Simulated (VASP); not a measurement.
# ZnS (F-43m) in VASP: notebook

Runs on ZnS. Level: r2SCAN. Tasks: single point.

All numbers are computed with VASP 6.6.1; they aren't measurements. Logs are shortened: lines on timing, memory, paths and dates and some standing lists are left out, and cuts for length are marked.

## Step 1: The cell of the first run

The structure is cubic, space group F-43m (No. 216). The conventional cell has a = 5.337 Å, b = 5.337 Å, c = 5.337 Å, α = 90.00°, β = 90.00°, γ = 90.00°. Within 3.1 Å of Zn (site symmetry -43m) lie 4 S at 2.31 Å. S (site symmetry -43m) has 4 Zn at 2.31 Å within 3.1 Å.

## Step 2: Single point, r2SCAN (strained cell)

The input, POSCAR:

```
ZnS
1.0
    0.0000000000      2.6684101346      2.6684101346
    2.6684101346      0.0000000000      2.6684101346
    2.6684101346      2.6684101346      0.0000000000
Zn S
1 1
Direct
    0.0000000000      0.0000000000      0.0000000000
    0.2500000000      0.2500000000      0.2500000000
```

The input, INCAR.step1:

```
SYSTEM = ZnS
ALGO = Normal ; EDIFF = 1E-5
ENCUT = 550 ; GGA = PE
GGA_COMPAT = .False. ; ISMEAR = 0
LASPH = .True. ; LCHARG = .False.
LREAL = .False. ; LWAVE = .True.
NBANDS = 16 ; NELM = 120
PREC = Accurate ; SIGMA = 0.02
```

The input, INCAR.step2:

```
SYSTEM = ZnS
ALGO = Normal ; EDIFF = 1E-6
ENCUT = 550 ; GGA_COMPAT = .False.
ISIF = 2 ; ISMEAR = 0
ISTART = 1 ; LASPH = .True.
LCHARG = .True. ; LELF = .True.
LMIXTAU = .True. ; LREAL = .False.
LVHAR = .True. ; LWAVE = .False.
METAGGA = R2SCAN ; NBANDS = 16
NELM = 120 ; PREC = Accurate
SIGMA = 0.02
```

The input, KPOINTS:

```
k-points
0
Gamma
  6 6 6
  0 0 0
```

Potentials or basis: VASP PAW PBE potentials, release 64 (Zn, S).

Run with:

```bash
$ cat potpaw_PBE.64/Zn/POTCAR potpaw_PBE.64/S/POTCAR > POTCAR
$ cp INCAR.step1 INCAR
$ mpirun -np 1 vasp_std > vasp.out
$ cp INCAR.step2 INCAR
$ mpirun -np 1 vasp_std > vasp.out
```

OUTCAR:

```text
SYSTEM = ZnS
   EDIFF = 1E-6
   ENCUT = 550
   ISIF = 2
   ISMEAR = 0
   ISTART = 1
   LASPH = .True.
   LREAL = .False.
   METAGGA = R2SCAN
   NELM = 120
   PREC = Accurate

 ion  position               nearest neighbor table
   1  0.000  0.000  0.000-   2 2.31   2 2.31   2 2.31   2 2.31
   2  0.250  0.250  0.250-   1 2.31   1 2.31   1 2.31   1 2.31

  LATTYP: Found a face centered cubic cell.
 ALAT       =     5.3368202692

  Lattice vectors:

 A1 = (   0.0000000000,   2.6684101346,   2.6684101346)
 A2 = (   2.6684101346,   0.0000000000,   2.6684101346)
 A3 = (   2.6684101346,   2.6684101346,   0.0000000000)

Analysis of symmetry for initial positions (statically):
=====================================================================
 Subroutine PRICEL returns:
 Original cell was already a primitive cell.

 Routine SETGRP: Setting up the symmetry group for a
 face centered cubic supercell.

 Subroutine GETGRP returns: Found 24 space group operations
 (whereof 24 operations were pure point group operations)
 out of a pool of 48 trial point group operations.

The static configuration has the point symmetry T_d .

Analysis of symmetry for dynamics (positions and initial velocities):
=====================================================================
 Subroutine PRICEL returns:
 Original cell was already a primitive cell.

 Routine SETGRP: Setting up the symmetry group for a
 face centered cubic supercell.

 Subroutine GETGRP returns: Found 24 space group operations
 (whereof 24 operations were pure point group operations)
 out of a pool of 48 trial point group operations.

The dynamic configuration has the point symmetry T_d .

 Subroutine INISYM returns: Found 24 space group operations
 (whereof 24 operations are pure point group operations),
 and found     1 'primitive' translations

----------------------------------------------------------------------------------------

                                     Primitive cell

  volume of cell :      38.0004

  direct lattice vectors                    reciprocal lattice vectors
     0.000000000  2.668410135  2.668410135    -0.187377493  0.187377493  0.187377493
     2.668410135  0.000000000  2.668410135     0.187377493 -0.187377493  0.187377493
     2.668410135  2.668410135  0.000000000     0.187377493  0.187377493 -0.187377493

  length of vectors
     3.773701802  3.773701802  3.773701802     0.324547337  0.324547337  0.324547337

  position of ions in fractional coordinates (direct lattice)
     0.000000000  0.000000000  0.000000000
     0.250000000  0.250000000  0.250000000

  ion indices of the primitive-cell ions
   primitive index   ion index
                 1           1
                 2           2

----------------------------------------------------------------------------------------

 KPOINTS: k-points

Automatic generation of k-mesh.
 Grid dimensions read from file:
 generate k-points for:    6    6    6

 Generating k-lattice:

  Cartesian coordinates                     Fractional coordinates (reciprocal lattice)
    -0.031229582  0.031229582  0.031229582     0.166666667  0.000000000  0.000000000
     0.031229582 -0.031229582  0.031229582     0.000000000  0.166666667  0.000000000
     0.031229582  0.031229582 -0.031229582     0.000000000  0.000000000  0.166666667

  Length of vectors
     0.054091223  0.054091223  0.054091223

  Shift w.r.t. Gamma in fractional coordinates (k-lattice)
     0.000000000  0.000000000  0.000000000

 Subroutine IBZKPT returns following result:
 ===========================================

 Found     16 irreducible k-points:

 Following reciprocal coordinates:
            Coordinates               Weight
  0.000000  0.000000  0.000000      1.000000
  0.166667  0.000000  0.000000      8.000000
  0.333333  0.000000  0.000000      8.000000
  0.500000  0.000000  0.000000      4.000000
  0.166667  0.166667  0.000000      6.000000
  0.333333  0.166667  0.000000     24.000000
[... 8 lines left out ...]
 -0.333333  0.333333  0.166667     24.000000
 -0.333333  0.500000  0.166667     12.000000
   k-points           NKPTS =     16   k-points in BZ     NKDIM =     16   number of bands    NBANDS=     16
   number of dos      NEDOS =    301   number of ions     NIONS =      2
   total plane-waves  NPLWV =  27000
   dimension x,y,z NGX =    30 NGY =   30 NGZ =   30
   dimension x,y,z NGXF=    60 NGYF=   60 NGZF=   60
   ions per type =               1   1
   NGX,Y,Z   is equivalent  to a cutoff of  13.22, 13.22, 13.22 a.u.
   NGXF,Y,Z  is equivalent  to a cutoff of  26.43, 26.43, 26.43 a.u.
 SYSTEM =  ZnS
   PREC   = accura    normal or accurate (medium, high low for compatibility)
   ISTART =      1    job   : 0-new  1-cont  2-samecut
   ICHARG =      0    charge: 1-file 2-atom 10-const
   ISPIN  =      1    spin polarized calculation?
   LNONCOLLINEAR =      F non collinear calculations
   LSORBIT =      F    spin-orbit coupling
   LASPH  =      T    aspherical Exc in radial PAW
   ENCUT  =  550.0 eV  40.42 Ry    6.36 a.u.   7.22  7.22  7.22*2*pi/ulx,y,z
   NELM   =    120;   NELMIN=  2; NELMDL=  0     # of ELM steps
   EDIFF  = 0.1E-05   stopping-criterion for ELM
   LREAL  =      F    real-space projection
   EDIFFG = 0.1E-04   stopping-criterion for IOM
   NSW    =      0    number of steps for IOM
   IBRION =     -1    ionic relax: 0-MD 1-quasi-New 2-CG
   NFREE  =      0    steps in history (QN), initial steepest desc. (CG)
   ISIF   =      2    stress and relaxation
   ISYM   =      2    0-nonsym 1-usesym 2-fastsym
   POTIM  = 0.5000    time-step for ionic-motion
   TEBEG  =    0.0;   TEEND  =   0.0 temperature during run
   PSTRESS=    0.0 pullay stress
   NELECT =      18.0000    total number of electrons
   NUPDOWN=      -1.0000    fix difference up-down
   EMIN   =  10.00;   EMAX   =-10.00  energy-range for DOS
   EFERMI =   0.00;   METHOD = LEGACY
   ISMEAR =     0;   SIGMA  =   0.02  broadening in eV -4-tet -1-fermi 0-gaus
   EFERMI_NEDOS =   21; number of points for ismear=-14 and -15
   IALGO  =     38    algorithm
   IMIX   =      4    mixing-type and parameters
     AMIX     =   0.40;   BMIX     =  1.00
     AMIX_MAG =   1.60;   BMIX_MAG =  1.00
  volume/ion in A,a.u.               =      19.00       128.22
  Fermi-wavevector in a.u.,A,eV,Ry     =   1.276154  2.411581 22.158027  1.628569
  Thomas-Fermi vector in A             =   2.408826
   LORBIT       =      0    0 simple, 1 ext, 2 COOP (PROOUT), +10 PAW based schemes
   METAGGA = R2SCAN    functional components
   LHFCALC =     F    Hartree Fock is set to
   AEXX    =    0.0000 exact exchange contribution
   IVDW    =     0    specifies the selected vdW correction
   LEPSILON=     F    determine dielectric tensor
   LRPA    =     F    only Hartree local field effects (RPA)
 non-spin polarized calculation
 Gauss-broadening in eV      SIGMA  =   0.02
  energy-cutoff  :      550.00
  volume of cell :       38.00
 maximum number of plane-waves:      1139
 NGX is ok and might be reduce to    30

 number of electron      18.0000002 magnetization

 Free energy of the ion-electron system (eV)
  ---------------------------------------------------
  ext. energy  EPLUGINS =         0.00000000
  ---------------------------------------------------
  free energy    TOTEN  =       -18.85563575 eV

  energy without entropy =      -18.85563575  energy(sigma->0) =      -18.85563575

 E-fermi :   2.3277     XC(G=0): -10.4750

 val. band max:        2.1936685597   @ k =   0.0000   0.0000   0.0000
 cond. band min:       5.0450508089   @ k =   0.0000   0.0000   0.0000
 fundamental gap:      2.8513822492
 Fermi energy:         2.3277319057

 k-point     1 :       0.0000    0.0000    0.0000
  band No.  band energies     occupation
      1     -11.7598      2.00000
      2      -4.4660      2.00000
      3      -4.4660      2.00000
      4      -4.4660      2.00000
      5      -3.8702      2.00000
      6      -3.8702      2.00000
[... 8 lines left out ...]
     15      14.5372      0.00000
     16      14.9658      0.00000

 k-point     2 :       0.1667    0.0000    0.0000
  band No.  band energies     occupation
      1     -11.5387      2.00000
      2      -4.4599      2.00000
      3      -4.4256      2.00000
      4      -4.4256      2.00000
      5      -3.8722      2.00000
      6      -3.8722      2.00000
[... 8 lines left out ...]
     15      13.7090      0.00000
     16      15.6922      0.00000

 k-point     3 :       0.3333    0.0000    0.0000
  band No.  band energies     occupation
      1     -11.0353      2.00000
      2      -4.3569      2.00000
      3      -4.3569      2.00000
      4      -4.2972      2.00000
      5      -3.8576      2.00000
      6      -3.8576      2.00000
[... 8 lines left out ...]
     15      14.4131      0.00000
     16      14.7827      0.00000

 k-point     4 :       0.5000    0.0000    0.0000
  band No.  band energies     occupation
      1     -10.7424      2.00000
      2      -4.3312      2.00000
      3      -4.3312      2.00000
      4      -3.8376      2.00000
      5      -3.8376      2.00000
      6      -3.6650      2.00000
[... 8 lines left out ...]
     15      16.3513      0.00000
     16      16.3513      0.00000
[... 172 lines left out ...]
 k-point    14 :       0.5000    0.3333    0.1667
  band No.  band energies     occupation
      1     -10.6849      2.00000
      2      -4.3660      2.00000
      3      -4.2573      2.00000
      4      -4.1297      2.00000
      5      -3.8464      2.00000
      6      -3.7971      2.00000
[... 8 lines left out ...]
     15      17.0983      0.00000
     16      17.7816      0.00000

 k-point    15 :      -0.3333    0.3333    0.1667
  band No.  band energies     occupation
      1     -10.4850      2.00000
      2      -4.3150      2.00000
      3      -4.2092      2.00000
      4      -3.9389      2.00000
      5      -3.8870      2.00000
      6      -3.5384      2.00000
[... 8 lines left out ...]
     15      16.8990      0.00000
     16      17.5713      0.00000

 k-point    16 :      -0.3333    0.5000    0.1667
  band No.  band energies     occupation
      1     -10.3935      2.00000
      2      -4.3644      2.00000
      3      -4.1220      2.00000
      4      -4.0221      2.00000
      5      -3.8466      2.00000
      6      -3.4874      2.00000
[... 8 lines left out ...]
     15      16.9226      0.00000
     16      18.0627      0.00000

------------------------ aborting loop because EDIFF is reached ----------------------------------------

  FORCE on cell =-STRESS in cart. coord.  units (eV):
  Direction    XX          YY          ZZ          XY          YZ          ZX
  --------------------------------------------------------------------------------------
  -------------------------------------------------------------------------------------
  Total        0.5805712      0.5805712      0.5805712      0.0000000      0.0000000     -0.0000000
  in kB       24.4781334     24.4781334     24.4781334      0.0000000      0.0000000     -0.0000000
  external PRESSURE =      24.4781334 kB  Pullay stress =       0.0000000 kB

 VOLUME and BASIS-vectors are now :
 -----------------------------------------------------------------------------
  energy-cutoff  :      550.00
  volume of cell :       38.00
      direct lattice vectors                 reciprocal lattice vectors
     0.000000000  2.668410135  2.668410135    -0.187377493  0.187377493  0.187377493
     2.668410135  0.000000000  2.668410135     0.187377493 -0.187377493  0.187377493
     2.668410135  2.668410135  0.000000000     0.187377493  0.187377493 -0.187377493

 POSITION                                       TOTAL-FORCE (eV/Angst)
 -----------------------------------------------------------------------------------
      0.00000      0.00000      0.00000         0.000000      0.000000      0.000000
      1.33421      1.33421      1.33421        -0.000000     -0.000000     -0.000000
 -----------------------------------------------------------------------------------
    total drift:                               -0.000001     -0.000001     -0.000001

  FREE ENERGIE OF THE ION-ELECTRON SYSTEM (eV)
  ---------------------------------------------------
  free  energy   TOTEN  =       -18.8556357537 eV

  energy  without entropy=      -18.8556357537  energy(sigma->0) =      -18.85563575
```

Wall time 68 s (1 thread of Intel Xeon (Emerald Rapids), shared host); peak memory 0.17 GiB.

What came out:

| Quantity | Value |
| --- | --- |
| Free energy | -18.8556 eV |
| Pressure | 2.4 GPa |
| Band gap on the k mesh | 2.85 eV |

Caveat: the cell differs from its parent crystal (strained cell); the PAW data sets were made with another functional, which shifts forces and pressure a little.

## Step 3: Single point, r2SCAN

POSCAR is that of step 2.

The input, INCAR.step1:

```
ALGO = Normal
EDIFF = 1E-5
ENCUT = 550
GGA = PE
GGA_COMPAT = F
ISMEAR = 0
LASPH = T
LCHARG = F
LREAL = F
LWAVE = T
NBANDS = 16
NELM = 120
PREC = Accurate
SIGMA = 0.01
```

The input, INCAR.step2:

```
ALGO = Normal
EDIFF = 1E-6
ENCUT = 550
GGA_COMPAT = F
ISIF = 2
ISMEAR = 0
ISTART = 1
LASPH = T
LCHARG = F
LMIXTAU = T
LREAL = F
LWAVE = F
METAGGA = R2SCAN
NBANDS = 16
NELM = 120
PREC = Accurate
SIGMA = 0.01
```

The input, KPOINTS:

```
k-points
0
Gamma
  6 6 6
```

Potentials or basis: VASP PAW PBE potentials, release 64 (Zn, S).

Run with:

```bash
$ cat potpaw_PBE.64/Zn/POTCAR potpaw_PBE.64/S/POTCAR > POTCAR
$ cp INCAR.step1 INCAR
$ mpirun -np 1 vasp_std > vasp.out
$ cp INCAR.step2 INCAR
$ mpirun -np 1 vasp_std > vasp.out
```

It took 58 s on 1 thread of Intel Xeon 8481C, shared host; peak memory 0.17 GiB.

It converged, with:

```
Free energy            : -18.8556 eV
Pressure               : 2.4 GPa
Band gap on the k mesh : 2.85 eV
```

Levels at points of the mesh, in eV from the valence-band top:
| k point | band 7 | band 8 | band 9 | band 10 | band 11 | band 12 |
| --- | --- | --- | --- | --- | --- | --- |
| (0.00, 0.00, 0.00) | 0.00 | 0.00 | 0.00 | 2.85 | 6.87 | 6.87 |
| (0.50, 0.00, 0.00) | -5.65 | -0.95 | -0.95 | 3.89 | 7.37 | 7.37 |
| (0.50, 0.50, 0.00) | -4.77 | -2.43 | -2.43 | 3.64 | 4.47 | 12.06 |

Caveat: the PAW data sets were made with another functional, which shifts forces and pressure a little.
